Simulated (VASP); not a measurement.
# BiAu (P1) in VASP: single point with PBE

Aim: the single point of BiAu with PBE.

All numbers are computed with VASP 6.6.1; they aren't measurements. Logs are shortened: lines on timing, memory, paths and dates and some standing lists are left out, and cuts for length are marked.

**1. The cell of the first run**

The typed cell holds 2 atoms: a = 3.078 Å, b = 3.059 Å, c = 5.565 Å, α = 90.77°, β = 90.79°, γ = 89.10°.

**2. Single point, PBE (atoms moved at random and the cell strained at random)**

File INCAR:

```
  PREC = Accurate
  ENCUT = 500
  EDIFF = 1E-6
  ISMEAR = 0
  SIGMA = 0.1
  LREAL = False
  LASPH = True
  NELM = 120
  ALGO = Normal
  ISIF = 2
  LWAVE = False
  LCHARG = True
  GGA = PE
  LELF = True
  LVHAR = True
  NBANDS = 20
  GGA_COMPAT = False
```

File KPOINTS:

```
regular mesh
0
Gamma
  12 12 8
```

File POSCAR:

```
BiAu
1.0
    2.1936583183     -2.1595767015      0.0109617414
    2.1800564349      2.1458375628      0.0112698747
   -0.1344525889      0.0009111873      5.5634467461
Bi Au
1 1
Direct
   -0.0074119962     -0.0217421588      0.4766145891
    0.0074119962      0.0217421588      0.0233854109
```

Potentials or basis: VASP PAW PBE potentials, release 64 (Bi_d, Au).

The run is started by

```console
$ cat potpaw_PBE.64/Bi_d/POTCAR potpaw_PBE.64/Au/POTCAR > POTCAR
$ mpirun -np 1 vasp_std > vasp.out
```

OUTCAR:

```text
PREC = Accurate
   ENCUT = 500
   EDIFF = 1E-6
   ISMEAR = 0
   LREAL = False
   LASPH = True
   NELM = 120
   ISIF = 2
   GGA = PE

 ion  position               nearest neighbor table
   1  0.993  0.978  0.477-   2 2.53   2 3.04
   2  0.007  0.022  0.023-   1 2.53   1 3.04

  LATTYP: Found a triclinic cell.
 ALAT       =     3.0783158556
 B/A-ratio  =     1.3986335266
 C/A-ratio  =     1.8078298368
 COS(alpha) =     0.0003116074
 COS(beta)  =     0.0137718234
 COS(gamma) =     0.7037924365

  Lattice vectors:

 A1 = (   2.1936583183,  -2.1595767015,   0.0109617414)
 A2 = (   0.0136018834,  -4.3054142643,  -0.0003081333)
 A3 = (   0.1344525889,  -0.0009111873,  -5.5634467461)

Analysis of symmetry for initial positions (statically):
=====================================================================
 Subroutine PRICEL returns:
 Original cell was already a primitive cell.

 Routine SETGRP: Setting up the symmetry group for a
 triclinic supercell.

 Subroutine GETGRP returns: Found  1 space group operations
 (whereof  1 operations were pure point group operations)
 out of a pool of  2 trial point group operations.

The static configuration has the point symmetry C_1 .

Analysis of symmetry for dynamics (positions and initial velocities):
=====================================================================
 Subroutine PRICEL returns:
 Original cell was already a primitive cell.

 Routine SETGRP: Setting up the symmetry group for a
 triclinic supercell.

 Subroutine GETGRP returns: Found  1 space group operations
 (whereof  1 operations were pure point group operations)
 out of a pool of  2 trial point group operations.

The dynamic configuration has the point symmetry C_1 .

 Subroutine INISYM returns: Found  1 space group operations
 (whereof  1 operations are pure point group operations),
 and found     1 'primitive' translations

----------------------------------------------------------------------------------------

                                     Primitive cell

  volume of cell :      52.3876

  direct lattice vectors                    reciprocal lattice vectors
     2.193658318 -2.159576701  0.010961741     0.227883054 -0.231546144  0.005545204
     2.180056435  2.145837563  0.011269875     0.229342507  0.232989843  0.005504393
    -0.134452589  0.000911187  5.563446746    -0.000913580 -0.000015749  0.179722612

  length of vectors
     3.078315856  3.058985439  5.565071251     0.324923148  0.326974848  0.179724935

  position of ions in fractional coordinates (direct lattice)
     0.992588004  0.978257841  0.476614589
     0.007411996  0.021742159  0.023385411

  ion indices of the primitive-cell ions
   primitive index   ion index
                 1           1
                 2           2

----------------------------------------------------------------------------------------

 KPOINTS: regular mesh

Automatic generation of k-mesh.
 Grid dimensions read from file:
 generate k-points for:   12   12    8

 Generating k-lattice:

  Cartesian coordinates                     Fractional coordinates (reciprocal lattice)
     0.018990255 -0.019295512  0.000462100     0.083333333  0.000000000  0.000000000
     0.019111876  0.019415820  0.000458699    -0.000000000  0.083333333  0.000000000
    -0.000114198 -0.000001969  0.022465327     0.000000000 -0.000000000  0.125000000

  Length of vectors
     0.027076929  0.027247904  0.022465617

  Shift w.r.t. Gamma in fractional coordinates (k-lattice)
     0.000000000  0.000000000  0.000000000

 Subroutine IBZKPT returns following result:
 ===========================================

 Found    580 irreducible k-points:

 Following reciprocal coordinates:
            Coordinates               Weight
  0.000000  0.000000  0.000000      1.000000
  0.083333  0.000000 -0.000000      2.000000
  0.166667  0.000000  0.000000      2.000000
  0.250000 -0.000000  0.000000      2.000000
  0.333333  0.000000  0.000000      2.000000
  0.416667  0.000000  0.000000      2.000000
[... 16 lines left out ...]
  0.250000  0.166667  0.000000      2.000000
  0.333333  0.166667  0.000000      2.000000
 [... further k-points ...]
   k-points           NKPTS =    580   k-points in BZ     NKDIM =    580   number of bands    NBANDS=     20
   number of dos      NEDOS =    301   number of ions     NIONS =      2
   total plane-waves  NPLWV =  24192
   dimension x,y,z NGX =    24 NGY =   24 NGZ =   42
   dimension x,y,z NGXF=    48 NGYF=   48 NGZF=   84
   ions per type =               1   1
   NGX,Y,Z   is equivalent  to a cutoff of  12.96, 13.04, 12.55 a.u.
   NGXF,Y,Z  is equivalent  to a cutoff of  25.92, 26.09, 25.09 a.u.
 SYSTEM =  unknown system
   PREC   = accura    normal or accurate (medium, high low for compatibility)
   ISTART =      0    job   : 0-new  1-cont  2-samecut
   ICHARG =      2    charge: 1-file 2-atom 10-const
   ISPIN  =      1    spin polarized calculation?
   LNONCOLLINEAR =      F non collinear calculations
   LSORBIT =      F    spin-orbit coupling
   LASPH  =      T    aspherical Exc in radial PAW
   ENCUT  =  500.0 eV  36.75 Ry    6.06 a.u.   5.61  5.58 10.15*2*pi/ulx,y,z
   NELM   =    120;   NELMIN=  2; NELMDL= -5     # of ELM steps
   EDIFF  = 0.1E-05   stopping-criterion for ELM
   LREAL  =      F    real-space projection
   EDIFFG = 0.1E-04   stopping-criterion for IOM
   NSW    =      0    number of steps for IOM
   IBRION =     -1    ionic relax: 0-MD 1-quasi-New 2-CG
   NFREE  =      0    steps in history (QN), initial steepest desc. (CG)
   ISIF   =      2    stress and relaxation
   ISYM   =      2    0-nonsym 1-usesym 2-fastsym
   POTIM  = 0.5000    time-step for ionic-motion
   TEBEG  =    0.0;   TEEND  =   0.0 temperature during run
   PSTRESS=    0.0 pullay stress
   NELECT =      26.0000    total number of electrons
   NUPDOWN=      -1.0000    fix difference up-down
   EMIN   =  10.00;   EMAX   =-10.00  energy-range for DOS
   EFERMI =   0.00;   METHOD = LEGACY
   ISMEAR =     0;   SIGMA  =   0.10  broadening in eV -4-tet -1-fermi 0-gaus
   EFERMI_NEDOS =   21; number of points for ismear=-14 and -15
   IALGO  =     38    algorithm
   IMIX   =      4    mixing-type and parameters
     AMIX     =   0.40;   BMIX     =  1.00
     AMIX_MAG =   1.60;   BMIX_MAG =  1.00
  volume/ion in A,a.u.               =      26.19       176.76
  Fermi-wavevector in a.u.,A,eV,Ry     =   1.296154  2.449375 22.857982  1.680014
  Thomas-Fermi vector in A             =   2.427628
   LORBIT       =      0    0 simple, 1 ext, 2 COOP (PROOUT), +10 PAW based schemes
   GGA     = PE    functional components
   LHFCALC =     F    Hartree Fock is set to
   AEXX    =    0.0000 exact exchange contribution
   IVDW    =     0    specifies the selected vdW correction
   LEPSILON=     F    determine dielectric tensor
   LRPA    =     F    only Hartree local field effects (RPA)
 non-spin polarized calculation
 Gauss-broadening in eV      SIGMA  =   0.10
  energy-cutoff  :      500.00
  volume of cell :       52.39
 maximum number of plane-waves:      1343
   NGX = 11   NGY = 11   NGZ = 21

 number of electron      26.0000006 magnetization

 Free energy of the ion-electron system (eV)
  ---------------------------------------------------
  ext. energy  EPLUGINS =         0.00000000
  ---------------------------------------------------
  free energy    TOTEN  =        -6.34230507 eV

  energy without entropy =       -6.33718854  energy(sigma->0) =       -6.33974681

 E-fermi :   7.1007     XC(G=0): -10.5592

 val. band max:        7.0987753842   @ k =   0.4167  -0.3333   0.2500
 cond. band min:       7.1018950242   @ k =   0.5000   0.3333   0.5000
 fundamental gap:      0.0031196400
 Fermi energy:         7.1006683338

 k-point     1 :       0.0000    0.0000    0.0000
  band No.  band energies     occupation
      1     -16.0996      2.00000
      2     -15.9097      2.00000
      3     -15.6045      2.00000
      4     -15.6018      2.00000
      5     -15.5475      2.00000
      6      -6.3760      2.00000
[... 12 lines left out ...]
     19      19.0028      0.00000
     20      19.6011      0.00000

 k-point     2 :       0.0833    0.0000   -0.0000
  band No.  band energies     occupation
      1     -16.0801      2.00000
      2     -15.8978      2.00000
      3     -15.6157      2.00000
      4     -15.6010      2.00000
      5     -15.5569      2.00000
      6      -6.2742      2.00000
[... 12 lines left out ...]
     19      18.5838      0.00000
     20      19.0381      0.00000

 k-point     3 :       0.1667    0.0000    0.0000
  band No.  band energies     occupation
      1     -16.0376      2.00000
      2     -15.8543      2.00000
      3     -15.6466      2.00000
      4     -15.5985      2.00000
      5     -15.5824      2.00000
      6      -5.9724      2.00000
[... 12 lines left out ...]
     19      18.5940      0.00000
     20      19.7953      0.00000

 k-point     4 :       0.2500   -0.0000    0.0000
  band No.  band energies     occupation
      1     -16.0029      2.00000
      2     -15.7718      2.00000
      3     -15.6885      2.00000
      4     -15.6173      2.00000
      5     -15.5950      2.00000
      6      -5.4873      2.00000
[... 12 lines left out ...]
     19      19.2176      0.00000
     20      20.2559      0.00000

 k-point     5 :       0.3333    0.0000    0.0000
  band No.  band energies     occupation
      1     -15.9833      2.00000
      2     -15.7303      2.00000
      3     -15.6742      2.00000
      4     -15.6513      2.00000
      5     -15.5914      2.00000
      6      -4.8728      2.00000
[... 12 lines left out ...]
     19      19.9954      0.00000
     20      20.7763      0.00000

 k-point     6 :       0.4167    0.0000    0.0000
  band No.  band energies     occupation
      1     -15.9733      2.00000
      2     -15.7603      2.00000
      3     -15.6771      2.00000
      4     -15.5993      2.00000
      5     -15.5873      2.00000
      6      -4.2776      2.00000
[... 12 lines left out ...]
     19      20.6710      0.00000
     20      20.7904      0.00000

 k-point     7 :       0.5000   -0.0000    0.0000
  band No.  band energies     occupation
      1     -15.9702      2.00000
      2     -15.7713      2.00000
      3     -15.6862      2.00000
      4     -15.5892      2.00000
      5     -15.5683      2.00000
      6      -4.0058      2.00000
[... 12 lines left out ...]
     19      20.4313      0.00000
     20      21.0207      0.00000
[... 277 lines left out ...]
 k-point    20 :      -0.0000    0.1667    0.0000
  band No.  band energies     occupation
      1     -16.0249      2.00000
      2     -15.8599      2.00000
      3     -15.6469      2.00000
      4     -15.6007      2.00000
      5     -15.5850      2.00000
      6      -5.9629      2.00000
[... 12 lines left out ...]
     19      18.5934      0.00000
     20      19.6818      0.00000

 k-point    21 :       0.0833    0.1667    0.0000
  band No.  band energies     occupation
      1     -15.9967      2.00000
      2     -15.8562      2.00000
      3     -15.6458      2.00000
      4     -15.6118      2.00000
      5     -15.5957      2.00000
      6      -5.8668      2.00000
[... 12 lines left out ...]
     19      18.5570      0.00000
     20      19.2328      0.00000

 k-point    22 :       0.1667    0.1667    0.0000
  band No.  band energies     occupation
      1     -15.9282      2.00000
      2     -15.8376      2.00000
      3     -15.6446      2.00000
      4     -15.6407      2.00000
      5     -15.6239      2.00000
      6      -5.5715      2.00000
[... 12 lines left out ...]
     19      17.9949      0.00000
     20      19.4071      0.00000

 k-point    23 :       0.2500    0.1667    0.0000
  band No.  band energies     occupation
      1     -15.8802      2.00000
      2     -15.7667      2.00000
      3     -15.6839      2.00000
      4     -15.6617      2.00000
      5     -15.6387      2.00000
      6      -5.0936      2.00000
[... 12 lines left out ...]
     19      18.3642      0.00000
     20      18.6035      0.00000

 k-point    24 :       0.3333    0.1667    0.0000
  band No.  band energies     occupation
      1     -15.8653      2.00000
      2     -15.7251      2.00000
      3     -15.7007      2.00000
      4     -15.6608      2.00000
      5     -15.6343      2.00000
      6      -4.4857      2.00000
[... 12 lines left out ...]
     19      18.6674      0.00000
     20      19.3487      0.00000

 [... further k-points ...]

------------------------ aborting loop because EDIFF is reached ----------------------------------------

  FORCE on cell =-STRESS in cart. coord.  units (eV):
  Direction    XX          YY          ZZ          XY          YZ          ZX
  --------------------------------------------------------------------------------------
  -------------------------------------------------------------------------------------
  Total        1.7046786      1.7276046      5.1340959      0.1304850     -0.1386730     -0.3907493
  in kB       52.1344397     52.8355892    157.0168241      3.9906409     -4.2410569    -11.9503442
  external PRESSURE =      87.3289510 kB  Pullay stress =       0.0000000 kB

 VOLUME and BASIS-vectors are now :
 -----------------------------------------------------------------------------
  energy-cutoff  :      500.00
  volume of cell :       52.39
      direct lattice vectors                 reciprocal lattice vectors
     2.193658318 -2.159576701  0.010961741     0.227883054 -0.231546144  0.005545204
     2.180056435  2.145837563  0.011269875     0.229342507  0.232989843  0.005504393
    -0.134452589  0.000911187  5.563446746    -0.000913580 -0.000015749  0.179722612

 POSITION                                       TOTAL-FORCE (eV/Angst)
 -----------------------------------------------------------------------------------
      4.24597     -0.04395      2.67353        -0.155756     -0.048865      2.494643
      0.06051      0.03067      0.13043         0.155756      0.048865     -2.494643
 -----------------------------------------------------------------------------------
    total drift:                               -0.000273     -0.000020      0.000092

  FREE ENERGIE OF THE ION-ELECTRON SYSTEM (eV)
  ---------------------------------------------------
  free  energy   TOTEN  =        -6.3423050743 eV

  energy  without entropy=       -6.3371885446  energy(sigma->0) =       -6.33974681
```

Wall time 8.7 min (1 thread of Intel Xeon 8259CL, shared host); peak memory 0.63 GiB.

Results:

```
Free energy            : -6.3423 eV
Pressure               : 8.7 GPa
Largest force          : 2.500 eV/Å
Band gap on the k mesh : zero (bands 13 and 14 overlap by 4.47 eV)
```

Forces in eV/Å, atoms in the order of the input:
```
Bi  -0.156 -0.049  2.495
Au   0.156  0.049 -2.495
```

Stress tensor (GPa, compression positive):
```
 5.21  0.40 -1.20
 0.40  5.28 -0.42
-1.20 -0.42 15.70
```

Levels at points of the mesh, in eV from the Fermi level:
```csv
k point,band 10,band 11,band 12,band 13,band 14,band 15,band 16,band 17
"(0.00, 0.00, 0.00)",-3.23,-3.20,-2.54,-2.36,4.63,4.85,9.51,9.94
"(0.50, 0.00, 0.00)",-3.13,-3.08,-2.91,-1.21,1.04,1.78,6.03,7.35
"(0.00, 0.50, 0.00)",-3.14,-3.10,-2.86,-1.12,1.14,1.79,6.03,7.21
"(0.50, 0.50, 0.00)",-2.92,-2.54,-2.34,-1.70,1.14,3.87,4.56,4.74
"(0.00, 0.00, 0.50)",-3.32,-3.29,-2.36,3.04,4.63,5.14,5.33,9.32
"(0.50, 0.00, 0.50)",-3.17,-3.08,-3.04,-0.56,0.29,5.95,7.77,7.98
"(0.00, 0.50, 0.50)",-3.19,-3.11,-3.06,-0.50,0.31,6.04,7.73,7.93
"(0.50, 0.50, 0.50)",-4.48,-1.78,-1.70,-1.60,1.68,3.23,3.48,3.80
```

Caveat: the cell differs from its parent crystal (atoms moved at random and the cell strained at random); the cell stands under pressure; spin-orbit coupling is left out, which moves the levels of the heavy elements; forces of over 1 eV/Å act on the atoms, so gaps and moduli don't describe the material at rest.
